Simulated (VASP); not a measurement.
Set up this calculation in VASP 6.6.1, as the native input.

| Item | Value |
| --- | --- |
| Task | single point |
| Functional | revPBE |
| Potentials or basis | VASP PAW PBE potentials, release 64 (Si, W_sv) |
| Cutoff | 500 eV |
| k mesh | 10 × 10 × 10 |
| Occupations | gaussian, width 0.05 eV |
| Spin | no spin polarisation |
| Dipole correction | no |
| Further INCAR settings | ALGO = Normal; EDIFF = 1e-06; NBANDS = 18 |

The structure of Si2W lies in POSCAR:

```
Si2W
1.0
   -1.6252100497      1.6252100497      3.9520395828
    1.6252100497     -1.6252100497      3.9520395828
    1.6252100497      1.6252100497     -3.9520395828
Si W
2 1
Direct
    0.3349175441      0.3349175441      0.0000000000
    0.6650824559      0.6650824559      0.0000000000
    0.0000000000      0.0000000000      0.0000000000
```

The input as run:

INCAR

```
PREC = Accurate
ENCUT = 500
EDIFF = 1E-6
ISMEAR = 0
SIGMA = 0.05
LREAL = False
LASPH = True
NELM = 120
ALGO = Normal
ISIF = 2
LWAVE = False
LCHARG = True
GGA = RE
LELF = True
LVHAR = True
NBANDS = 18
GGA_COMPAT = False
```

KPOINTS

```
regular mesh
0
Gamma
  10 10 10
```

Potentials or basis: VASP PAW PBE potentials, release 64 (Si, W_sv).

Run with:

```console
$ cat potpaw_PBE.64/Si/POTCAR potpaw_PBE.64/W_sv/POTCAR > POTCAR
$ mpirun -np 1 vasp_std > vasp.out
```

It gave:

The pressure is -2.0 GPa. The band gap on the k mesh is zero (bands 11 and 12 overlap by 1.24 eV).

Caveat: the PAW data sets were made with another functional, which shifts forces and pressure a little; spin-orbit coupling is left out, which moves the levels of the heavy elements.

It took 110 s on 1 thread of Intel Xeon 8481C (shared host), peak memory 0.24 GiB.
